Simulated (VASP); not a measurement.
Here is a VASP 6.6.1 calculation.

The input INCAR:

```
PREC     = Accurate       # precision mode
ENCUT    = 520            # plane-wave cutoff, eV
EDIFF    = 1E-6           # SCF threshold, eV
ISMEAR   = 0              # smearing method
SIGMA    = 0.02           # smearing width, eV
LREAL    = Auto         
LASPH    = T              # aspherical terms in the spheres
NELM     = 80             # most SCF steps
ALGO     = Normal         # electronic algorithm
ISIF     = 2              # what is computed and relaxed
LWAVE    = F              # write WAVECAR
LCHARG   = F              # write CHGCAR
GGA      = PE             # functional
NBANDS   = 48             # bands
```

KPOINTS

```
regular mesh
0
Gamma
  2 2 2
```

POSCAR

```
Si
1.0
    0.0000000000      5.4300000000      5.4300000000
    5.4300000000      0.0000000000      5.4300000000
    5.4300000000      5.4300000000      0.0000000000
Si
17
Direct
   -0.0030749540     -0.0029885820      0.0026270718
    0.1230874770      0.1232685083      0.1304110497
   -0.0000773481      0.0005725599      0.4990333333
    0.1226830571      0.1229692449      0.6224366483
   -0.0030775322      0.5034836096      0.0026031308
    0.1261261510      0.6247537753      0.1243950276
   -0.0032639042      0.5033204420      0.4966933702
    0.1226664825      0.6320176796      0.6224081031
    0.5032425414     -0.0030020258      0.0027791897
    0.6246476059      0.1260969613      0.1245023020
    0.5029418969     -0.0030474217      0.4968194291
    0.6313378453      0.1230465009      0.6226144567
    0.4999901473      0.4999717311      0.0000671271
    0.6246401473      0.6247742173      0.1244874770
    0.5029319521      0.5033465009      0.4968035912
    0.6244613260      0.6246793738      0.6262173112
    0.2499182320      0.2505585635      0.7490662983
```

Potentials or basis: VASP PAW PBE potentials, release 64 (Si).

Launch:

```bash
$ cat potpaw_PBE.64/Si/POTCAR > POTCAR
$ mpirun -np 1 vasp_std > vasp.out
```

(1) What does it give for the largest force?

(2) Predict the pressure.

(3) Estimate the band gap on the k mesh.

## Answers

(1) 0.024 eV/Å.

(2) 5.3 GPa.

(3) zero (bands 34 and 35 overlap by 0.25 eV).

Caveat: the k points lie up to 0.50 Å⁻¹ apart.

Timing: the PBE single point behind this (17 atoms in its input) took 3.9 min (wall time) on one MPI rank of Intel Xeon Platinum 8175M (Skylake/Cascade Lake). The host was shared, so the time is rough.
